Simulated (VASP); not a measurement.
Set up this calculation in VASP 6.6.1, as the native input.

```
Task                   : single point
Functional             : PBE
Potentials or basis    : VASP PAW PBE potentials, release 64 (C)
Cutoff                 : 520 eV
k mesh                 : 21 × 21 × 1
Occupations            : gaussian, width 0.1 eV
Spin                   : no spin polarisation
Dipole correction      : yes
Further INCAR settings : ALGO = Normal; EDIFF = 1e-06; NBANDS = 11; NELMDL = -8
```

The structure of C lies in POSCAR:

```
C
1.0
    2.2830000000      0.0000000000      0.0000000000
   -1.1415000000      1.9771359968      0.0000000000
    0.0000000000      0.0000000000     28.0000000000
C
2
Direct
    0.3333333333      0.6666666667      0.5025535714
    0.6666666667      0.3333333333      0.4974464286
```

One way to write it, as run:

INCAR

```
PREC     = Accurate       # precision mode
ENCUT    = 520            # plane-wave cutoff, eV
EDIFF    = 1E-6           # SCF threshold, eV
ISMEAR   = 0              # smearing method
SIGMA    = 0.1            # smearing width, eV
LREAL    = F              # projectors in reciprocal space
LASPH    = T              # aspherical terms in the spheres
NELM     = 120            # most SCF steps
ALGO     = Normal         # electronic algorithm
ISIF     = 2              # what is computed and relaxed
LWAVE    = F              # write WAVECAR
LCHARG   = F              # write CHGCAR
LDIPOL   = T            
IDIPOL   = 3            
DIPOL    = 0.5 0.5 0.500
GGA      = PE             # functional
NBANDS   = 11             # bands
GGA_COMPAT= F            
NELMDL   = -8
```

KPOINTS

```
regular mesh
0
Gamma
  21 21 1
```

Potentials or basis: VASP PAW PBE potentials, release 64 (C).

Run with:

```console
$ cat potpaw_PBE.64/C/POTCAR > POTCAR
$ mpirun -np 1 vasp_std > vasp.out
```

Results of the run:

The largest force is 2.084 eV/Å. The band gap on the k mesh is zero (filled and empty bands touch).

It took 2.1 min on 1 thread of Intel(R) Xeon(R) Processor (Emerald Rapids), with other jobs on the host, peak memory 0.25 GiB.
